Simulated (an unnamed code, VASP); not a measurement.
## One calculation of ZnSe, two programs

Contents of INCAR:

```
SYSTEM = ZnSe
PREC = Accurate
ENCUT = 520
EDIFF = 1E-7
ISMEAR = 0
SIGMA = 0.05
LREAL = .False.
LASPH = .True.
NELM = 100
ALGO = Normal
ISIF = 2
LWAVE = .False.
LCHARG = .False.
GGA = CA
NBANDS = 16
```

The input KPOINTS:

```
Automatic mesh
0
Gamma
  10 10 10
  0 0 0
```

POSCAR

```
ZnSe
1.0
    0.0000000000      2.8922488541      2.5617793216
    2.5617793216      0.0000000000      2.5617793216
    2.5617793216      2.8922488541      0.0000000000
Zn Se
1 1
Direct
    0.0000000000      0.0000000000      0.0000000000
    0.7500000000      0.7500000000      0.7500000000
```

Input for the unnamed code:

```yaml
crystal:
  lattice:
    - [0.0, 2.8922488541, 2.5617793216]
    - [2.5617793216, 0.0, 2.5617793216]
    - [2.5617793216, 2.8922488541, 0.0]
  atoms:
    - { symbol: Zn, position: [0.0, 0.0, 0.0] }
    - { symbol: Se, position: [0.75, 0.75, 0.75] }
basis:
  ecutwfc: 520.0
kpoints:
  mp_grid: { grid: [10, 10, 10] }
hamiltonian:
  xc: lda
  pseudopotentials: { kind: paw, paw: { folder: soft_1 } }
scf:
  occupations: { method: gaussian, width: 0.05 }
output:
  forces: true
  stress: true
  eigenvalues: true
```

Alike in both runs: task single point; functional LDA; k mesh 10 × 10 × 10; occupations gaussian, width 0.05 eV; no spin polarisation.

|  | VASP | unnamed code |
| --- | --- | --- |
| version | VASP 6.6.1 | unnamed code |
| potentials or method | VASP PAW LDA potentials, release 64 (Zn, Se), cutoff 520 eV | scalar-relativistic, plane waves, PAW |
| valence electrons in the cell | 18 | 28 |

VASP gave:

* gap on the k mesh at the Fermi level (eV): 1.58
* least direct gap on the mesh (eV): 1.58
* pressure (GPa): 12.4
* traceless stress, the component that is largest in VASP (GPa): -3.54

**Question.** Estimate the unnamed code's values.

**Answer.** gap on the k mesh at the Fermi level (eV): 1.53; least direct gap on the mesh (eV): 1.53; pressure (GPa): 11.7; traceless stress, the component that is largest in VASP (GPa): -3.58.

LDA's correlation is that of Perdew and Zunger in VASP and of Perdew and Wang (1992) in the unnamed code. VASP's potentials hold 18 valence electrons a cell and the unnamed code's 28, so a difference there can come from the potentials and not from the codes.

How long it took:

|  | unnamed code | VASP |
| --- | --- | --- |
| wall time | 5 s | not given |
| run on | 1 thread | 1 core |
| processor | Intel Xeon 6975P-C (Granite Rapids) | Intel Xeon 6975P-C (Granite Rapids) |
| launch command | `dft run input.yaml --threads 1 --pin off --max-ram 2048MiB --backend cpu --events-out ev --progress --plain --runs-dir out` | `mpirun -np 1 vasp_std > vasp.out` |

Each run was timed once on a host shared with other jobs, which can slow it. A time includes anything else that the run computed. The unnamed code was a development build. These times show the scale of the cost.
